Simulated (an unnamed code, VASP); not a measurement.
# TaF3: VASP beside the unnamed code

The input INCAR:

```
PREC = Accurate ; ENCUT = 600
EDIFF = 1E-6 ; ISMEAR = -1
SIGMA = 0.05 ; LREAL = F
LASPH = T ; NELM = 150
ALGO = Normal ; ISIF = 3
LWAVE = F ; LCHARG = F
LMAXMIX = 4 ; LDAU = T
LDAUTYPE = 2 ; LDAUL = 2 -1
LDAUU = 5 0 ; LDAUJ = 0 0
LDAUPRINT = 1 ; GGA = PE
IBRION = 2 ; NSW = 60
EDIFFG = -0.01
```

File KPOINTS:

```
regular mesh
0
Gamma
  7 7 7
```

File POSCAR:

```
TaF3
1.0
    3.9012000000      0.0000000000      0.0000000000
    0.0000000000      3.9012000000      0.0000000000
    0.0000000000      0.0000000000      3.9012000000
Ta F
1 3
Direct
    0.0000000000      0.0000000000      0.0000000000
    0.0000000000      0.0000000000      0.5000000000
    0.0000000000      0.5000000000      0.0000000000
    0.5000000000      0.0000000000      0.0000000000
```

input.yaml

```yaml
crystal:
  lattice:
    - [3.9012, 0.0, 0.0]
    - [0.0, 3.9012, 0.0]
    - [0.0, 0.0, 3.9012]
  atoms:
    - { symbol: Ta, position: [0.0, 0.0, 0.0] }
    - { symbol: F, position: [0.0, 0.0, 0.5] }
    - { symbol: F, position: [0.0, 0.5, 0.0] }
    - { symbol: F, position: [0.5, 0.0, 0.0] }
hamiltonian:
  xc: pbe
  pseudopotentials: { kind: paw }
  hubbard: { sites: [{ species: Ta, l: d, u_eff: 5.0 }] }
kpoints:
  mp_grid: { grid: [7, 7, 7] }
scf:
  occupations: { method: fermi_dirac, width: 0.05 }
output:
  forces: true
  stress: true
  eigenvalues: true
relax:
  f_tol: 0.01
  max_steps: 40
  cell: { stress_tol: 0.05 }
```

Alike in both runs: task relaxation of cell and atoms; functional PBE; k mesh 7 × 7 × 7; occupations fermi-dirac, width 0.05 eV; no spin polarisation; Hubbard terms Ta d U = 5.0 eV.

|  | VASP | unnamed code |
| --- | --- | --- |
| version | VASP 6.6.1 | unnamed code |
| potentials or method | VASP PAW PBE potentials, release 64 (Ta_pv, F) | unnamed-code PAW |
| plane-wave cutoff (eV) | 600 | 420 |
| valence electrons in the cell | 32 | 34 |

The unnamed code gave:

```
gap on the k mesh at the Fermi level, each at its own relaxed structure (eV) : none
relaxed volume (Å³/atom)                                                     : 17.94
relaxed cell length with the largest relative difference (Å)                 : 4.156
```

Question: Estimate VASP's values.

Answer: gap on the k mesh at the Fermi level, each at its own relaxed structure (eV): none; relaxed volume (Å³/atom): 18.30; relaxed cell length with the largest relative difference (Å): 4.183.

The programs project onto different local orbitals, so the same U acts differently, and such runs can settle in different states. A gap of «none» marks a metal or a gap that the smearing closes. VASP's potentials hold 32 valence electrons a cell and the unnamed code's 34, so a difference there can come from the potentials and not from the codes.

Spin-orbit coupling is off throughout. Noted on VASP's run: the volume moved by over 15 %. Noted on the unnamed code's run: the volume moved by over 15 %; the plane-wave basis is chosen anew once the cell has moved, so the energies of steps on either side of that aren't comparable.

Run times:

|  | VASP | unnamed code |
| --- | --- | --- |
| wall time | not given | 16 s |
| run on | 1 core | 2 threads |
| processor | AMD EPYC 7R43 (Zen 3) | Arm Neoverse V1 |
| launch command | `mpirun -np 1 vasp_std > vasp.out` | `dft run input.yaml --threads 2 --pin off --max-ram 5632MiB --backend cpu --events-out ev --progress --plain --runs-dir out` |

Each run was timed once on a host shared with other jobs, which can slow it. The unnamed code's time covers its whole relaxation, of 10 steps. The unnamed code was a development build.
